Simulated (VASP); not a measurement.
Th2Te, 3 atoms in the cell. It takes space group Fm-3m (No. 225, cubic). The conventional cell has a = 7.290 Å, b = 7.290 Å, c = 7.290 Å, α = 90.00°, β = 90.00°, γ = 90.00°. Within 4.2 Å of Th (site symmetry -43m) lie 4 Te at 3.16 Å and 6 Th at 3.65 Å. Within 4.2 Å of Te (site symmetry m-3m) lie 8 Th at 3.16 Å. 

```yaml
Program: VASP 6.6.1
Task: single point
Functional: LDA
Potentials_or_basis: VASP PAW LDA potentials, release 64 (Th, Te)
Cutoff: 520 eV
k_mesh: 8 × 8 × 8
Occupations: gaussian, width 0.05 eV
Spin: no spin polarisation
Dipole_correction: no
Further_INCAR_settings: ALGO = Normal; EDIFF = 1e-06; NBANDS = 22
```

Potentials or basis: VASP PAW LDA potentials, release 64 (Th, Te).

Run with:

```bash
$ cat potpaw_LDA.64/Th/POTCAR potpaw_LDA.64/Te/POTCAR > POTCAR
$ mpirun -np 1 vasp_std > vasp.out
```

Hardware: 1 thread of AMD EPYC 9R45 96-Core Processor (Zen 5), on a shared host.

**Question.** How long does it take, and how much memory?

**Answer.** Run time: 45 s on 1 thread of AMD EPYC 9R45 96-Core Processor (Zen 5) (shared host), peak memory 0.21 GiB. Counts: scf iterations 14, k points 29.
